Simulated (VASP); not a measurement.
## Co: single point with revPBE

The system is Co.

```
Co
1.0
    -1.39113    1.39113    1.39113
     1.39113   -1.39113    1.39113
     1.39113    1.39113   -1.39113
Co
1
Direct
  0.00000 0.00000 0.00000
```

This isn't the form of Co at room conditions, which is hcp.

```yaml
Program: VASP 6.6.1
Task: single point
Functional: revPBE
Potentials_or_basis: VASP PAW PBE potentials, release 64 (Co)
Cutoff: 600 eV
k_mesh: 18 × 18 × 18
Occupations: fermi-dirac, width 0.1 eV
Spin: no spin polarisation
Dipole_correction: no
Further_INCAR_settings: ALGO = Normal; EDIFF = 1e-06; NBANDS = 10
```

```json
{
 "Pressure": "-0.6 GPa",
 "Band gap on the k mesh": "zero (an odd number of electrons rules out a gap without spin polarisation)"
}
```

Levels at points of the mesh, in eV from the Fermi level:
| k point | band 1 | band 2 | band 3 | band 4 | band 5 | band 6 | band 7 | band 8 | band 9 | band 10 |
| --- | --- | --- | --- | --- | --- | --- | --- | --- | --- | --- |
| (0.00, 0.00, 0.00) | -8.78 | -1.77 | -1.77 | -1.77 | -0.27 | -0.27 | 25.85 | 25.85 | 25.85 | 31.34 |
| (0.50, 0.00, 0.00) | -4.51 | -2.86 | -0.31 | -0.08 | 0.42 | 0.86 | 7.57 | 19.00 | 20.81 | 24.28 |
| (0.50, 0.50, 0.50) | -4.16 | -4.16 | 0.60 | 0.60 | 0.60 | 10.18 | 10.18 | 10.18 | 16.21 | 16.21 |

Run time: 26 s on 1 thread of Intel Xeon 8259CL, on a shared host, peak memory 0.15 GiB.

Caveat: the PAW data sets were made with another functional, which shifts forces and pressure a little; the run has no spin polarisation. Spin polarisation is off, so any magnetic state and its effect on volume and gap are missing.
